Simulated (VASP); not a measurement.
Input of a VASP 6.6.1 run:

File INCAR:

```
PREC     = Accurate       # precision mode
ENCUT    = 520            # plane-wave cutoff, eV
EDIFF    = 1E-6           # SCF threshold, eV
ISMEAR   = -1             # smearing method
SIGMA    = 0.05           # smearing width, eV
LREAL    = F              # projectors in reciprocal space
LASPH    = T              # aspherical terms in the spheres
NELM     = 60             # most SCF steps
ALGO     = Normal         # electronic algorithm
ISIF     = 2              # what is computed and relaxed
LWAVE    = F              # write WAVECAR
LCHARG   = T              # write CHGCAR
LELF     = T              # ELF
LVHAR    = T            
NBANDS   = 33             # bands
```

Contents of KPOINTS:

```
Automatic mesh
0
Gamma
  4 4 4
```

Contents of POSCAR:

```
Ti3Sn
1.0
    4.1569290000      0.0000000000      0.0000000000
    0.0000000000      4.1569290000      0.0000000000
    0.0000000000      0.0000000000      4.1569290000
Ti Sn
3 1
Direct
    0.4956206928      0.5011371019      0.0122952982
    0.4968988074     -0.0105045069      0.5147658893
    0.0030015204      0.5041570584      0.5131433369
   -0.0041712957     -0.0055759885      0.0165807538
```

Potentials or basis: VASP PAW LDA potentials, release 64 (Ti_sv, Sn_d).

Launch:

```bash
$ cat potpaw_LDA.64/Ti_sv/POTCAR potpaw_LDA.64/Sn_d/POTCAR > POTCAR
$ mpirun -np 1 vasp_std > vasp.out
```

(1) Predict the largest force.

(2) Predict the band gap on the k mesh.

(3) Predict the pressure.

Results:

(1) 0.269 eV/Å.

(2) zero (bands 25 and 26 overlap by 0.80 eV).

(3) -7.4 GPa.

Caveat: the k points lie up to 0.38 Å⁻¹ apart, too coarse for converged energies and pressures of a metal; spin-orbit coupling is left out, which moves the levels of the heavy elements.

Timing: the LDA single point behind this (4 atoms in its input) took 2 min on one MPI rank of Intel Xeon 8259CL. The host was shared, so the time is rough.
